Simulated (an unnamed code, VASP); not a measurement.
# InGaPb3: VASP beside the unnamed code

```
CELL_PARAMETERS angstrom
5.83909 0.00000 0.00000
0.00000 5.83909 0.00000
0.00000 0.00000 5.83909
ATOMIC_POSITIONS crystal
In 0.50000 0.50000 0.50000
Ga 0.00000 0.00000 0.00000
Pb 0.00000 0.50000 0.50000
Pb 0.50000 0.00000 0.50000
Pb 0.50000 0.50000 0.00000
```

Change from the starting cell: species swapped into the CdNi3N type (Pm-3m, No. 221).

Alike in both runs: functional PBE; k mesh 8 × 8 × 8; occupations gaussian, width 0.1 eV; no spin polarisation.

The unnamed code relaxed the structure, and its values are those at the end. VASP's run is a single point on that final structure, the one shown.

```csv
,VASP,unnamed code
version,VASP 6.6.1,unnamed code
potentials or method,"VASP PAW PBE potentials, release 64 (In_d, Ga_d, Pb_d)","scalar-relativistic, plane waves, PAW"
plane-wave cutoff (eV),520,420
valence electrons in the cell,68,68
```

|  | VASP | unnamed code | unnamed code less VASP |
| --- | --- | --- | --- |
| gap on the k mesh at the Fermi level (eV) | none | none | - |
| pressure (GPa) | 0.0 | 0.0 | +0.03 |

A gap of «none» marks a metal or a gap that the smearing closes.

Neither program's run includes spin-orbit coupling.

How long it took:

|  | VASP | unnamed code |
| --- | --- | --- |
| wall time | not given | 79 s |
| run on | 1 core | 1 thread |
| processor | AMD EPYC 7R43 (Zen 3) | Intel Xeon Platinum 8375C (Ice Lake) |
| launch command | `mpirun -np 1 vasp_std > vasp.out` | `dft run input.yaml --threads 1 --pin off --max-ram 2560MiB --backend cpu --events-out ev --progress --plain --runs-dir out` |

Each run was timed once on a host shared with other jobs, which can slow it. The unnamed code's time covers its whole relaxation, of 4 steps. The unnamed code was a development build.
